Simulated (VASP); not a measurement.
Here is a VASP 6.6.1 calculation.

POSCAR

```
HBr
1.0
    3.1910470805     -2.6443309315      0.0000000000
    3.1910470805      2.6443309315      0.0000000000
    0.0000000000      0.0000000000      5.3364750114
H Br
2 2
Direct
    0.9484041034      0.0515958966      0.1878465372
    0.0515958966      0.9484041034      0.6878465372
    0.7529851936      0.2470148064     -0.0088465372
    0.2470148064      0.7529851936      0.4911534628
```

File INCAR.step1:

```
  PREC = Accurate
  ENCUT = 600
  ISMEAR = -1
  SIGMA = 0.02
  LREAL = False
  LASPH = True
  NELM = 100
  GGA = PE
  ALGO = Normal
  EDIFF = 1E-4
  LWAVE = True
  LCHARG = False
```

Contents of INCAR.step2:

```
  PREC = Accurate
  ENCUT = 600
  EDIFF = 1E-6
  ISMEAR = -1
  SIGMA = 0.02
  LREAL = False
  LASPH = True
  NELM = 100
  ALGO = Normal
  ISIF = 3
  LWAVE = False
  LCHARG = False
  METAGGA = R2SCAN
  LMIXTAU = True
  LUSE_VDW = True
  IVDW_NL = 2
  BPARAM = 11.95
  CPARAM = 0.0093
  IBRION = 2
  NSW = 80
  EDIFFG = -0.005
  ISTART = 1
```

File KPOINTS:

```
regular mesh
0
Gamma
  6 6 4
```

Potentials or basis: VASP PAW PBE potentials, release 64 (H, Br).

Command:

```bash
$ cat potpaw_PBE.64/H/POTCAR potpaw_PBE.64/Br/POTCAR > POTCAR
$ cp INCAR.step1 INCAR
$ mpirun -np 1 vasp_std > vasp.out
$ cp INCAR.step2 INCAR
$ mpirun -np 1 vasp_std > vasp.out
```

(1) What does it give for the relaxed volume?

(2) Predict the band gap on the k mesh.

Results:

(1) 21.47 Å³/atom.

(2) 5.15 eV.

Caveat: the PAW data sets were made with another functional, which shifts forces and pressure a little.

Time and hardware: the VASP run behind this (4 atoms in its input) took 54 min on one MPI rank of AMD EPYC 9R45 (Zen 5). The host was shared with other jobs.
